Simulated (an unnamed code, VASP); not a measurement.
One calculation of Mg, two programs

Contents of INCAR:

```
SYSTEM = Mg
PREC = Accurate
ENCUT = 520
EDIFF = 1E-6
ISMEAR = 0
SIGMA = 0.1
LREAL = .FALSE.
LASPH = .TRUE.
NELM = 100
ALGO = Fast
ISIF = 2
LWAVE = .FALSE.
LCHARG = .FALSE.
GGA = PE
NBANDS = 16
```

Contents of KPOINTS:

```
Automatic mesh
0
G
  30 30 6
  0 0 0
```

Contents of POSCAR:

```
Mg
1.0
    3.2001453132      0.0000000000      0.0000000000
   -1.6000726566      2.7714071370      0.0000000000
    0.0000000000      0.0000000000     18.1645207561
Mg
7
Direct
    0.0000000000      0.0000000000     -0.0006628880
    0.3333333333      0.6666666667      0.1422385447
    0.6666666667      0.3333333333      0.2857142857
    0.0000000000      0.0000000000      0.4291900267
    0.3333333333      0.6666666667      0.5720914595
    0.0000000000      0.0000000000      0.7144642734
    0.3333333333      0.6666666667      0.8569642980
```

Input for the unnamed code:

```yaml
crystal:
  lattice:
    - [3.2001453132, 0.0, 0.0]
    - [-1.6000726566, 2.771407137, 0.0]
    - [0.0, 0.0, 18.1645207561]
  atoms:
    - { symbol: Mg, position: [0.0, 0.0, -0.000662888] }
    - { symbol: Mg, position: [0.3333333333, 0.6666666667, 0.1422385447] }
    - { symbol: Mg, position: [0.6666666667, 0.3333333333, 0.2857142857] }
    - { symbol: Mg, position: [0.0, 0.0, 0.4291900267] }
    - { symbol: Mg, position: [0.3333333333, 0.6666666667, 0.5720914595] }
    - { symbol: Mg, position: [0.0, 0.0, 0.7144642734] }
    - { symbol: Mg, position: [0.3333333333, 0.6666666667, 0.856964298] }
basis:
  ecutwfc: 420
kpoints:
  mp_grid: { grid: [30, 30, 6] }
hamiltonian:
  xc: pbe
scf:
  occupations: { method: gaussian, width: 0.1 }
output:
  forces: true
  stress: true
  eigenvalues: true
```

Alike in both runs: task single point; functional PBE; k mesh 30 × 30 × 6; occupations gaussian, width 0.1 eV; no spin polarisation.

|  | VASP | unnamed code |
| --- | --- | --- |
| version | VASP 6.6.1 | unnamed code |
| potentials or method | VASP PAW PBE potentials, release 64 (Mg) | scalar-relativistic, plane waves, PAW |
| plane-wave cutoff (eV) | 520 | 420 |
| valence electrons in the cell | 14 | 70 |

|  | VASP | unnamed code | unnamed code less VASP |
| --- | --- | --- | --- |
| gap on the k mesh at the Fermi level (eV) | none | none | - |
| pressure (GPa) | -0.1 | 0.0 | +0.12 |
| traceless stress, the component that is largest in VASP (GPa) | 0.17 | 0.17 | +0.001 |

A gap of «none» marks a metal or a gap that the smearing closes. VASP's potentials hold 14 valence electrons a cell and the unnamed code's 70, so a difference there can come from the potentials and not from the codes.

Time and hardware:

- unnamed code: 127 s of wall time on 1 thread of an Arm Neoverse V1, started by `dft run input.yaml --threads 1 --pin off --max-ram 2560MiB --backend cpu --events-out ev --progress --plain --runs-dir out`.

Each time is that of a single run on a shared host, so it is rough. A time includes anything else that the run computed. The unnamed code was a development build. These times show the scale of the cost.
